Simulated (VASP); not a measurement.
# Au (P6_3/mmc) in VASP: a series of runs, part 2 of 2

VASP 6.6.1. The steps go on from the part before.

### Step 3. Electric field gradients, PBE (zz strain of -3 %)

Input file INCAR:

```
SYSTEM = Au
PREC = Accurate
ENCUT = 400
EDIFF = 1E-8
ISMEAR = -1
SIGMA = 0.03
LREAL = .False.
LASPH = .True.
NELM = 120
ALGO = Normal
ISIF = 2
LWAVE = .False.
LCHARG = .False.
GGA = PE
LEFG = .True.
NBANDS = 18
GGA_COMPAT = .False.
```

Input file KPOINTS:

```
regular mesh
0
Gamma
  14 14 8
  0 0 0
```

Input file POSCAR:

```
Au
1.0
    2.8999984104      0.0000000000      0.0000000000
   -1.4499992052      2.5114722944      0.0000000000
    0.0000000000      0.0000000000      4.7336000000
Au
2
Direct
    0.3333333333      0.6666666667      0.7500000000
    0.6666666667      0.3333333333      0.2500000000
```

Potentials or basis: VASP PAW PBE potentials, release 64 (Au).

Started as:

```bash
$ cat potpaw_PBE.64/Au/POTCAR > POTCAR
$ mpirun -np 1 vasp_std > vasp.out
```

OUTCAR:

```text
SYSTEM = Au
   PREC = Accurate
   ENCUT = 400
   EDIFF = 1E-8
   ISMEAR = -1
   LREAL = .False.
   LASPH = .True.
   NELM = 120
   ISIF = 2
   GGA = PE

 ion  position               nearest neighbor table
   1  0.333  0.667  0.750-   2 2.90   2 2.90   2 2.90   2 2.90   2 2.90   2 2.90
   2  0.667  0.333  0.250-   1 2.90   1 2.90   1 2.90   1 2.90   1 2.90   1 2.90

  LATTYP: Found a hexagonal cell.
 ALAT       =     2.8999984104
 C/A-ratio  =     1.6322767568

  Lattice vectors:

 A1 = (   2.8999984104,   0.0000000000,   0.0000000000)
 A2 = (  -1.4499992052,   2.5114722944,   0.0000000000)
 A3 = (   0.0000000000,   0.0000000000,   4.7336000000)

Analysis of symmetry for initial positions (statically):
=====================================================================
 Subroutine PRICEL returns:
 Original cell was already a primitive cell.

 Routine SETGRP: Setting up the symmetry group for a
 hexagonal supercell.

 Subroutine GETGRP returns: Found 24 space group operations
 (whereof 12 operations were pure point group operations)
 out of a pool of 24 trial point group operations.

The static configuration has the point symmetry D_3d.
 The point group associated with its full space group is D_6h.

Analysis of symmetry for dynamics (positions and initial velocities):
=====================================================================
 Subroutine PRICEL returns:
 Original cell was already a primitive cell.

 Routine SETGRP: Setting up the symmetry group for a
 hexagonal supercell.

 Subroutine GETGRP returns: Found 24 space group operations
 (whereof 12 operations were pure point group operations)
[... 154 lines left out ...]
 cond. band min:       9.1982848225   @ k =   0.2857   0.2143   0.2500
 fundamental gap:      0.0051258372
 Fermi energy:         9.1956457688

 k-point     1 :       0.0000    0.0000    0.0000
  band No.  band energies     occupation
      1      -0.4512      2.00000
      2       2.0715      2.00000
      3       4.6439      2.00000
      4       4.7654      2.00000
      5       4.7654      2.00000
      6       5.1067      2.00000
[... 481 lines left out ...]
      5       4.5496      2.00000
      6       4.7080      2.00000
[... 10 lines left out ...]
     17      20.3732      0.00000
     18      20.6507      0.00000

 [... further k-points ...]
[... 5 lines left out ...]
  --------------------------------------------------------------------------------------
  -------------------------------------------------------------------------------------
  Total        1.2880034      1.2880034      1.7144613      0.0000000      0.0000000      0.0000000
  in kB       59.8563013     59.8563013     79.6747245      0.0000000      0.0000000      0.0000000
  external PRESSURE =      66.4624424 kB  Pullay stress =       0.0000000 kB

 VOLUME and BASIS-vectors are now :
 -----------------------------------------------------------------------------
  energy-cutoff  :      400.00
  volume of cell :       34.48
      direct lattice vectors                 reciprocal lattice vectors
     2.899998410  0.000000000  0.000000000     0.344827775  0.199086409  0.000000000
    -1.449999205  2.511472294  0.000000000     0.000000000  0.398172818  0.000000000
     0.000000000  0.000000000  4.733600000     0.000000000  0.000000000  0.211255704

 POSITION                                       TOTAL-FORCE (eV/Angst)
 -----------------------------------------------------------------------------------
     -0.00000      1.67431      3.55020         0.000000     -0.000000      0.000000
      1.45000      0.83716      1.18340        -0.000000      0.000000      0.000000
 -----------------------------------------------------------------------------------
    total drift:                               -0.000000      0.000000     -0.000000

  FREE ENERGIE OF THE ION-ELECTRON SYSTEM (eV)
  ---------------------------------------------------
  free  energy   TOTEN  =        -6.3874868775 eV

  energy  without entropy=       -6.3839939328  energy(sigma->0) =       -6.38574041

 Electric field gradients (V/A^2)
---------------------------------------------------------------------
 ion       V_xx      V_yy      V_zz      V_xy      V_xz      V_yz
---------------------------------------------------------------------
   1       1.136     1.136    -2.272    -0.000     0.000    -0.000
   2       1.136     1.136    -2.272    -0.000    -0.000     0.000
---------------------------------------------------------------------

 Electric field gradients after diagonalization (V/A^2)
 (convention: |V_zz| > |V_xx| > |V_yy|)
----------------------------------------------------------------------
 ion       V_xx      V_yy      V_zz     asymmetry (V_yy - V_xx)/ V_zz
----------------------------------------------------------------------
   1       1.136     1.135    -2.272       0.000
   2       1.136     1.135    -2.272       0.000
----------------------------------------------------------------------

           NMR quadrupolar parameters

 Cq : quadrupolar parameter    Cq=e*Q*V_zz/h
 eta: asymmetry parameters     (V_yy - V_xx)/ V_zz
 Q  : nuclear electric quadrupole moment in mb (millibarn)
----------------------------------------------------------------------
 ion       Cq(MHz)       eta       Q (mb)
----------------------------------------------------------------------
   1      -0.005       0.000       1.000
   2      -0.005       0.000       1.000
----------------------------------------------------------------------
```

OSZICAR:

```text
N       E                     dE             d eps       ncg     rms          rms(c)
DAV:   1     0.104620651176E+03    0.10462E+03   -0.10080E+04  4344   0.962E+02
DAV:   2    -0.518682930457E+01   -0.10981E+03   -0.10486E+03  4606   0.231E+02
DAV:   3    -0.691258671215E+01   -0.17258E+01   -0.17158E+01  5140   0.292E+01
DAV:   4    -0.691979018600E+01   -0.72035E-02   -0.72029E-02  4732   0.202E+00
DAV:   5    -0.691985752104E+01   -0.67335E-04   -0.67334E-04  4916   0.205E-01    0.128E+01
DAV:   6    -0.642679045973E+01    0.49307E+00   -0.91153E-01  4412   0.879E+00    0.821E+00
DAV:   7    -0.639196519972E+01    0.34825E-01   -0.10505E-01  4764   0.298E+00    0.335E+00
DAV:   8    -0.638751139549E+01    0.44538E-02   -0.10440E-02  4518   0.836E-01    0.387E-01
DAV:   9    -0.638747312959E+01    0.38266E-04   -0.69609E-05  4750   0.729E-02    0.438E-02
DAV:  10    -0.638748644900E+01   -0.13319E-04   -0.71830E-06  4894   0.257E-02    0.405E-03
DAV:  11    -0.638748684055E+01   -0.39155E-06   -0.30345E-07  4926   0.431E-03    0.145E-03
DAV:  12    -0.638748689696E+01   -0.56409E-07   -0.70632E-09  3332   0.749E-04    0.253E-04
DAV:  13    -0.638748688278E+01    0.14179E-07   -0.72979E-10  2296   0.230E-04    0.106E-04
DAV:  14    -0.638748687752E+01    0.52657E-08   -0.87305E-11  2276   0.720E-05
   1 F= -.63874869E+01 E0= -.63857404E+01  d E =-.349294E-02
```

stdout:

```text
POSCAR found type information on POSCAR Au
 POSCAR found :  1 types and       2 ions
 scaLAPACK will be used
 LDA part: xc-table for (Slater+PW92), standard interpolation
 POSCAR, INCAR and KPOINTS ok, starting setup
 FFT: planning ... GRIDC
 FFT: planning ... GRID_SOFT
 FFT: planning ... GRID
 WAVECAR not read
 entering main loop
ion   1

ion   2
```

It took 39 s on 1 thread of Intel Xeon 8259CL, shared host; peak memory 0.16 GiB.

What came out:

```
Free energy                             : -6.3875 eV
Pressure                                : 6.6 GPa
Band gap on the k mesh                  : zero (bands 11 and 12 overlap by 6.43 eV)
Largest electric field gradient by atom : Au -2.3 V/Å²
```

Stress tensor (GPa, compression positive):
```
5.99 0.00 0.00
0.00 5.99 0.00
0.00 0.00 7.97
```

Electric field gradients, principal values (V/Å²):
```
atom  least  middle  greatest (by size)
1 Au  1.135   1.136              -2.272
2 Au  1.135   1.136              -2.272
```

Caveat: the cell differs from its parent crystal (zz strain of -3 %); the cell stands under pressure; without QUAD_EFG the Cq values of the log hold for a quadrupole moment of 1 mb, not for the nuclei; spin-orbit coupling is left out, which moves the levels of the heavy elements.
